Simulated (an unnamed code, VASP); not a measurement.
# TaRu in VASP and in the unnamed code

The input INCAR:

```
PREC = Accurate
ENCUT = 560
EDIFF = 1E-6
ISMEAR = -1
SIGMA = 0.05
LREAL = F
LASPH = T
NELM = 200
ALGO = Normal
ISIF = 2
LWAVE = F
LCHARG = F
MAGMOM = 0 0 0 0 0 0
LORBIT = 11
LSORBIT = T
GGA_COMPAT = F
LORBMOM = T
LMAXMIX = 4
NBANDS = 41
```

Contents of KPOINTS:

```
Automatic mesh
0
Gamma
  10 10 10
```

Contents of POSCAR:

```
TaRu
1.0
    3.1187681422      0.0000000000      0.0000000000
    0.0000000000      3.1187681422      0.0000000000
    0.0000000000      0.0000000000      3.1187681422
Ta Ru
1 1
Direct
    0.5000000000      0.5000000000      0.5000000000
    0.0000000000      0.0000000000      0.0000000000
```

Input for the unnamed code:

```yaml
crystal:
  lattice:
    - [3.11876814224, 0.0, 0.0]
    - [0.0, 3.11876814224, 0.0]
    - [0.0, 0.0, 3.11876814224]
  atoms:
    - { symbol: Ta, position: [0.5, 0.5, 0.5] }
    - { symbol: Ru, position: [0.0, 0.0, 0.0] }
kpoints:
  mp_grid: { grid: [10, 10, 10] }
scf:
  occupations: { method: fermi_dirac, width: 0.05 }
hamiltonian:
  xc: lda
  pseudopotentials: { kind: paw_fr }
magnetization:
  noncollinear: true
  spin_orbit: true
output:
  forces: true
  stress: true
  eigenvalues: true
  eigenstates:
    nscf_kmesh: { grid: [14, 14, 14] }
    de_dk: true
    e_range: [-14, 14]
checkpoint:
  write: ck
  write_wavefunctions: false
```

Alike in both runs: task single point; functional LDA; k mesh 10 × 10 × 10; occupations fermi-dirac, width 0.05 eV; non-collinear spin, spin-orbit coupling.

```csv
,VASP,unnamed code
version,VASP 6.6.1,unnamed code
potentials or method,"VASP PAW LDA potentials, release 64 (Ta_sv_GW, Ru_sv)","PAW with the unnamed code's default frozen-core files, fully relativistic files with spin-orbit coupling"
plane-wave cutoff (eV),560,420
valence electrons in the cell,29,29
```

VASP gave:

```
pressure (GPa) : 0.4
```

Question: Which values does the unnamed code return?

Answer: Pressure (GPa): 0.0.

LDA's correlation is that of Perdew and Zunger in VASP and of Perdew and Wang (1992) in the unnamed code.

Run times:

|  | VASP | unnamed code |
| --- | --- | --- |
| wall time | not given | 24 s |
| run on | 1 core | 1 thread |
| processor | Intel Xeon Platinum 8488C (Sapphire Rapids) | Intel Xeon Platinum 8488C (Sapphire Rapids) |
| launch command | `mpirun -np 1 vasp_ncl > vasp.out` | `dft run input.yaml --threads 1 --pin off --max-ram 3072MiB --backend cpu --events-out ev --progress --plain --runs-dir out` |

Each run was timed once on a host shared with other jobs, which can slow it. A run may also have computed things that aren't shown. The unnamed code was a development build. These times show the scale of the cost.
